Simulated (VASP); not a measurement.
Hf2Si2Sb2Te4Se (an interface model): single point with PBE

The system is Hf2Si2Sb2Te4Se (an interface model).

```xyz
11
Lattice="10.0811 -0.1863 0.0080 -0.5029 3.9284 0.0083 0.0062 0.0174 7.8332" Properties=species:S:1:pos:R:3 pbc="T T T"
Sb    8.6122    3.4602    2.1479
Sb    5.0285    0.8830    2.6257
Te    0.2669    2.2347    3.3232
Te    3.5228    2.7747    1.1902
Te    6.4988    1.8065    5.1541
Te    3.7171    0.2331    6.6069
Se    7.1579    1.3241    0.5050
Hf    2.0343    1.6726    5.1436
Hf    7.6552    3.5238    7.0729
Si   -0.0711    2.1310    7.0907
Si   -0.4201    4.0534    5.3445
```

```
Program                : VASP 6.6.1
Task                   : single point
Functional             : PBE
Potentials or basis    : VASP PAW PBE potentials, release 64 (Sb, Te, Se, Hf_pv, Si)
Cutoff                 : 400 eV
k mesh                 : 2 × 4 × 2
Occupations            : methfessel-paxton, width 0.15 eV
Spin                   : no spin polarisation
Dipole correction      : no
Further INCAR settings : ALGO = Normal; EDIFF = 1e-06; NBANDS = 45
```

```
Pressure               : 7.2 GPa
Largest force          : 3.492 eV/Å
Band gap on the k mesh : zero (bands 34 and 35 overlap by 0.70 eV)
```

Forces in eV/Å, atoms in the order of the input:
```
Sb  -2.173  1.984 -1.355
Sb   0.768  0.480  1.185
Te   1.041 -1.570 -1.062
Te  -1.018 -1.451  0.441
Te   0.523 -0.109  0.396
Te   0.476 -0.504 -1.613
Se  -2.110  1.325  2.446
Hf   1.198  2.122  1.658
Hf   1.569 -0.994 -2.676
Si   0.341 -0.301 -0.904
Si  -0.615 -0.983  1.482
```

Stress tensor (GPa, compression positive):
```
 5.88 -1.80  4.13
-1.80  6.53 -1.69
 4.13 -1.69  9.32
```

Levels at points of the mesh, in eV from the Fermi level:
```
           k point  band 30  band 31  band 32  band 33  band 34  band 35  band 36  band 37  band 38  band 39
(0.00, 0.00, 0.00)    -0.81    -0.61    -0.41    -0.28    -0.02     0.08     0.40     0.71     0.90     1.40
(0.50, 0.00, 0.00)    -0.83    -0.64    -0.46    -0.36     0.09     0.11     0.47     0.69     1.04     1.21
(0.00, 0.50, 0.00)    -1.35    -1.30    -0.54    -0.49    -0.20    -0.15     0.31     0.84     1.25     1.60
(0.50, 0.50, 0.00)    -1.66    -0.86    -0.64    -0.50    -0.06     0.15     0.31     0.69     0.98     1.53
(0.00, 0.00, 0.50)    -1.02    -0.67    -0.33    -0.03     0.13     0.37     0.60     0.91     1.16     1.43
(0.50, 0.00, 0.50)    -1.18    -0.63    -0.53    -0.18     0.36     0.61     0.69     0.81     1.23     1.49
(0.00, 0.50, 0.50)    -1.27    -1.26    -1.09    -0.96    -0.75    -0.35     0.03     0.65     1.33     1.64
(0.50, 0.50, 0.50)    -1.42    -1.31    -1.01    -0.57    -0.48    -0.08    -0.01     0.64     0.99     1.49
```

It took 2.7 min on 1 thread of Intel Xeon 8481C, on a shared host, peak memory 0.39 GiB.

Caveat: the k points lie up to 0.40 Å⁻¹ apart, too coarse for converged energies and pressures of a metal; spin-orbit coupling is left out, which moves the levels of the heavy elements.
